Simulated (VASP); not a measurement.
Wanted: the native input for a VASP 6.6.1 run.

| Quantity | Value |
| --- | --- |
| Task | single point |
| Functional | RPBE |
| Potentials or basis | VASP PAW PBE potentials, release 64 (Fe_sv) |
| Cutoff | 690 eV |
| k mesh | 11 × 11 × 11 |
| Occupations | fermi-dirac, width 0.1 eV |
| Spin | no spin polarisation |
| Dipole correction | no |
| Further INCAR settings | ALGO = Normal; EDIFF = 1e-06; NBANDS = 23 |

The structure of Fe lies in POSCAR:

```
Fe
1.0
    0.0000000000      2.4583365409      2.4583365409
    2.4583365409      0.0000000000      2.4583365409
    2.4583365409      2.4583365409      0.0000000000
Fe
2
Direct
    0.1250000000      0.1250000000      0.1250000000
    0.8750000000      0.8750000000      0.8750000000
```

This isn't the form of Fe at room conditions, which is bcc.

One way to write it, as run:

INCAR

```
PREC = Accurate
ENCUT = 690
EDIFF = 1E-6
ISMEAR = -1
SIGMA = 0.1
LREAL = F
LASPH = T
NELM = 120
ALGO = Normal
ISIF = 2
LWAVE = F
LCHARG = F
GGA = RP
NBANDS = 23
GGA_COMPAT = F
```

KPOINTS

```
regular mesh
0
Gamma
  11 11 11
```

Potentials or basis: VASP PAW PBE potentials, release 64 (Fe_sv).

Run with:

```bash
$ cat potpaw_PBE.64/Fe_sv/POTCAR > POTCAR
$ mpirun -np 1 vasp_std > vasp.out
```

It gave:

| Quantity | Value |
| --- | --- |
| Pressure | -1.2 GPa |
| Band gap on the k mesh | zero (bands 16 and 17 overlap by 0.63 eV) |

Caveat: the PAW data sets were made with another functional, which shifts forces and pressure a little; the run has no spin polarisation.

Run time: 62 s on 1 thread of Intel(R) Xeon(R) Platinum 8488C (Sapphire Rapids), with other jobs on the host, peak memory 0.19 GiB.
